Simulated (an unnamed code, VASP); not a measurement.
# HfSeS4 in VASP and in the unnamed code

The input INCAR:

```
PREC = Accurate ; ENCUT = 600
EDIFF = 1E-6 ; ISMEAR = 0
SIGMA = 0.1 ; LREAL = False
LASPH = True ; NELM = 60
ALGO = Normal ; ISIF = 3
LWAVE = False ; LCHARG = False
GGA = PE ; IBRION = 2
NSW = 90 ; EDIFFG = -0.04
```

Contents of KPOINTS:

```
Automatic mesh
0
Gamma
  4 4 4
```

File POSCAR:

```
HfSeS4
1.0
    0.0000000000      4.1586190500      4.1586190500
    4.1586190500      0.0000000000      4.1586190500
    4.1586190500      4.1586190500      0.0000000000
Hf Se S
1 1 4
Direct
    0.0000000000      0.0000000000      0.0000000000
    0.5000000000      0.5000000000      0.5000000000
    0.1927543900      0.6024152000      0.6024152000
    0.6024152000      0.6024152000      0.6024152000
    0.6024152000      0.1927543900      0.6024152000
    0.6024152000      0.6024152000      0.1927543900
```

Input for the unnamed code:

```yaml
crystal:
  lattice:
    - [0.0, 4.15861905, 4.15861905]
    - [4.15861905, 0.0, 4.15861905]
    - [4.15861905, 4.15861905, 0.0]
  atoms:
    - { symbol: Hf, position: [0.0, 0.0, 0.0] }
    - { symbol: Se, position: [0.5, 0.5, 0.5] }
    - { symbol: S, position: [0.19275439, 0.6024152, 0.6024152] }
    - { symbol: S, position: [0.6024152, 0.6024152, 0.6024152] }
    - { symbol: S, position: [0.6024152, 0.19275439, 0.6024152] }
    - { symbol: S, position: [0.6024152, 0.6024152, 0.19275439] }
basis:
  ecutwfc: 420
kpoints:
  mp_grid: { grid: [4, 4, 4] }
hamiltonian:
  xc: pbe
scf:
  occupations: { method: gaussian, width: 0.1 }
  lower_state_search: "off"
output:
  forces: true
  stress: true
  eigenvalues: true
relax:
  adjacent_minimum: "off"
  f_tol: 0.04
  max_steps: 70
  cell: { stress_tol: 0.4 }
```

Change from the starting cell: species swapped into the RbBH4 type (F-43m, No. 216).

Alike in both runs: task relaxation of cell and atoms; functional PBE; k mesh 4 × 4 × 4; occupations gaussian, width 0.1 eV; no spin polarisation.

|  | VASP | unnamed code |
| --- | --- | --- |
| version | VASP 6.6.1 | unnamed code |
| potentials or method | VASP PAW PBE potentials, release 64 (Hf_pv, Se, S), cutoff 600 eV | scalar-relativistic, plane waves, PAW |
| valence electrons in the cell | 40 | 66 |

VASP gave:

- gap on the k mesh at the Fermi level, each at its own relaxed structure (eV): none
- relaxed volume (Å³/atom): 32.62
- relaxed cell length with the largest relative difference (Å): 6.517

**Question.** What did the unnamed code give for the same quantities?

**Answer.** gap on the k mesh at the Fermi level, each at its own relaxed structure (eV): none; relaxed volume (Å³/atom): 29.99; relaxed cell length with the largest relative difference (Å): 6.337.

A gap of «none» marks a metal or a gap that the smearing closes. One of these differences is far larger than is usual between the two programs; its cause wasn't traced. VASP's potentials hold 40 valence electrons a cell and the unnamed code's 66, so a difference there can come from the potentials and not from the codes.

Spin-orbit coupling is off throughout. Noted on VASP's run: the volume moved by over 15 %.

Time and hardware:

- unnamed code: 45 s of wall time on 1 thread of an Intel Xeon Platinum 8375C (Ice Lake), started by `dft run input.yaml --threads 1 --pin off --max-ram 2560MiB --backend cpu --events-out ev --progress --plain --runs-dir out`.

Each run was timed once on a shared host, so it is rough. The unnamed code's time covers its whole relaxation, of 8 steps. The unnamed code was a development build.
